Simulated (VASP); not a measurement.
# NaScTe2: single point with r2SCAN

The system is NaScTe2.

```
Na Te Sc
1.0
     8.62808    0.00000    0.00000
     0.00000    8.62808    0.00000
     0.00000    0.00000    5.90479
Na Te Sc
4 8 4
Direct
  0.00676 0.00501 0.01223
  0.00625 0.50343 0.00485
  0.48829 0.00294 0.99292
  0.49745 0.49562 0.00067
  0.99883 0.99697 0.50106
  0.25402 0.25418 0.00047
  0.00378 0.49801 0.49683
  0.24770 0.74660 0.99801
  0.50209 0.00033 0.50306
  0.74522 0.25238 0.99893
  0.50130 0.49937 0.50451
  0.75137 0.75187 0.99675
  0.24747 0.24936 0.49005
  0.25315 0.75478 0.51000
  0.74349 0.24768 0.50042
  0.74449 0.74750 0.50493
```

| Quantity | Value |
| --- | --- |
| Program | VASP 6.6.1 |
| Task | single point |
| Functional | r2SCAN |
| Potentials or basis | VASP PAW PBE potentials, release 64 (Na_pv, Te, Sc_sv) |
| Cutoff | 520 eV |
| k mesh | 2 × 2 × 2 |
| Occupations | fermi-dirac, width 0.19 eV |
| Spin | no spin polarisation |
| Dipole correction | no |
| Further INCAR settings | LREAL = Auto; ALGO = Normal; EDIFF = 1e-06; NBANDS = 74 |

- Pressure: 0.3 GPa
- Largest force: 0.341 eV/Å
- Band gap on the k mesh: zero (bands 60 and 61 overlap by 0.01 eV)

Forces on the atoms (eV/Å):
```
Na  -0.141 -0.005 -0.282
Na  -0.226 -0.107 -0.187
Na   0.207 -0.089  0.256
Na   0.079  0.209  0.107
Te   0.049  0.106  0.235
Te  -0.158 -0.076 -0.025
Te  -0.125  0.008  0.194
Te   0.130  0.106  0.078
Te  -0.104 -0.064 -0.286
Te   0.211 -0.103  0.031
Te  -0.052  0.039 -0.147
Te  -0.040  0.044  0.081
Sc  -0.115  0.013  0.038
Sc  -0.081 -0.077 -0.049
Sc   0.229  0.070  0.004
Sc   0.138 -0.074 -0.048
```

Stress tensor (GPa, compression positive):
```
-0.14  0.03 -0.03
 0.03 -0.11 -0.01
-0.03 -0.01  1.14
```

Levels at points of the mesh, in eV from the Fermi level:
| k point | band 57 | band 58 | band 59 | band 60 | band 61 | band 62 | band 63 | band 64 |
| --- | --- | --- | --- | --- | --- | --- | --- | --- |
| (0.00, 0.00, 0.00) | -0.46 | -0.29 | -0.17 | -0.08 | -0.05 | 0.37 | 0.37 | 0.71 |
| (0.50, 0.00, 0.00) | -1.13 | -1.08 | -0.50 | -0.37 | 0.63 | 0.74 | 0.77 | 0.81 |
| (0.00, 0.50, 0.00) | -1.15 | -1.06 | -0.45 | -0.41 | 0.66 | 0.72 | 0.76 | 0.81 |
| (0.50, 0.50, 0.00) | -0.99 | -0.95 | -0.92 | -0.90 | 0.67 | 0.68 | 0.70 | 0.71 |
| (0.00, 0.00, 0.50) | -0.81 | -0.80 | -0.56 | -0.56 | -0.09 | 0.71 | 1.34 | 1.42 |
| (0.50, 0.00, 0.50) | -0.98 | -0.87 | -0.80 | -0.73 | 0.64 | 0.77 | 1.51 | 1.52 |
| (0.00, 0.50, 0.50) | -0.94 | -0.91 | -0.78 | -0.75 | 0.67 | 0.73 | 1.51 | 1.52 |
| (0.50, 0.50, 0.50) | -0.59 | -0.55 | -0.54 | -0.51 | 1.23 | 1.25 | 1.28 | 1.31 |

Wall time 19 min on 1 thread of Intel(R) Xeon(R) 6975P-C (Granite Rapids) (shared host), peak memory 0.57 GiB.

Caveat: the k points lie up to 0.53 Å⁻¹ apart; the atoms stand as in a frame of molecular dynamics; semilocal functionals underestimate gaps, and a narrow one can read as zero; the PAW data sets were made with another functional, which shifts forces and pressure a little; spin-orbit coupling is left out, which moves the levels of the heavy elements.
